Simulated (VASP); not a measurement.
LiVO2, 4 atoms in the cell. The cell holds a slab with vacuum, 4 atoms: a = 4.918 Å, b = 5.262 Å, c = 10.712 Å, α = 90.00°, β = 90.00°, γ = 100.42°. 

* Program: VASP 6.6.1
* Task: single point
* Functional: r2SCAN
* Potentials or basis: VASP PAW PBE potentials, release 64 (V_sv, O, Li_sv)
* Cutoff: 520 eV
* k mesh: 4 × 4 × 1
* Occupations: methfessel-paxton, width 0.0241 eV
* Spin: collinear spin, ferrimagnetic start
* Starting moments: [1.96, -0.8, -0.42, 0.02] μB
* Hubbard terms: V d U = 4.29 eV
* Dipole correction: no
* Further INCAR settings: ALGO = Normal; EDIFF = 1e-06

Potentials or basis: VASP PAW PBE potentials, release 64 (V_sv, O, Li_sv).

Command:

```sh
$ cat potpaw_PBE.64/V_sv/POTCAR potpaw_PBE.64/O/POTCAR potpaw_PBE.64/Li_sv/POTCAR > POTCAR
$ cp INCAR.step1 INCAR
$ mpirun -np 1 vasp_std > vasp.out
$ cp INCAR.step2 INCAR
$ mpirun -np 1 vasp_std > vasp.out
```

Hardware: 1 thread of Intel(R) Xeon(R) 6975P-C (Granite Rapids) (shared host).

**Question.** Estimate the wall time of this run.

**Answer.** It took 13 min on 1 thread of Intel(R) Xeon(R) 6975P-C (Granite Rapids), with other jobs on the host, peak memory 0.55 GiB. Counts: k points 10.
